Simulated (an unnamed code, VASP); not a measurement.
## LiCl: VASP beside the unnamed code

Contents of INCAR:

```
SYSTEM = LiCl
PREC     = Accurate       ! precision mode
ENCUT    = 750            ! plane-wave cutoff, eV
EDIFF    = 1E-6           ! SCF threshold, eV
ISMEAR   = 0              ! smearing method
SIGMA    = 0.2            ! smearing width, eV
LREAL    = .False.        ! projectors in reciprocal space
LASPH    = .True.         ! aspherical terms in the spheres
NELM     = 120            ! most SCF steps
ALGO     = Normal         ! electronic algorithm
ISIF     = 2              ! what is computed and relaxed
LWAVE    = .False.        ! write WAVECAR
LCHARG   = .False.        ! write CHGCAR
GGA      = PE             ! functional
NBANDS   = 12             ! bands
GGA_COMPAT= .False.
```

The input KPOINTS:

```
regular mesh
0
Gamma
  6 6 6
  0 0 0
```

File POSCAR:

```
LiCl
1.0
    0.0000000000      2.5560252063      2.5560252063
    2.5560252063      0.0000000000      2.5560252063
    2.5560252063      2.5560252063      0.0000000000
Li Cl
1 1
Direct
    0.0000000000      0.0000000000      0.0000000000
    0.5000000000      0.5000000000      0.5000000000
```

Input for the unnamed code:

```yaml
crystal:
  lattice:
    - [0.0, 2.5560252063, 2.5560252063]
    - [2.5560252063, 0.0, 2.5560252063]
    - [2.5560252063, 2.5560252063, 0.0]
  atoms:
    - { symbol: Li, position: [0.0, 0.0, 0.0] }
    - { symbol: Cl, position: [0.5, 0.5, 0.5] }
kpoints:
  mp_grid: { grid: [6, 6, 6] }
hamiltonian:
  xc: pbe
scf:
  occupations: { method: gaussian, width: 0.2 }
  n_extra_bands: 4
output:
  forces: true
  stress: true
  eigenvalues: true
```

Alike in both runs: task single point; functional PBE; k mesh 6 × 6 × 6; occupations gaussian, width 0.2 eV; no spin polarisation.

|  | VASP | unnamed code |
| --- | --- | --- |
| version | VASP 6.6.1 | unnamed code |
| potentials or method | VASP PAW PBE potentials, release 64 (Li_sv, Cl) | plane waves |
| plane-wave cutoff (eV) | 750 | 420 |
| valence electrons in the cell | 10 | 10 |

VASP gave:

```
gap on the k mesh at the Fermi level (eV) : 6.39
pressure (GPa)                            : 0.7
```

**Question.** Estimate the unnamed code's values.

**Answer.** gap on the k mesh at the Fermi level (eV): 6.39; pressure (GPa): 0.8.

Cost of the runs:

|  | VASP | unnamed code |
| --- | --- | --- |
| wall time | not given | 0.4 s |
| run on | 1 core | 4 threads |
| processor | AMD EPYC 7R13 | Arm Neoverse N1 |
| launch command | `mpirun -np 1 vasp_std > vasp.out` | `dft run input.yaml --threads 4 --pin off --max-ram 3686MiB --backend cpu --events-out ev --progress --plain --runs-dir out` |

Each time is that of a single run on a shared host, so it is rough. A run may also have computed things that aren't shown. The unnamed code was a development build.
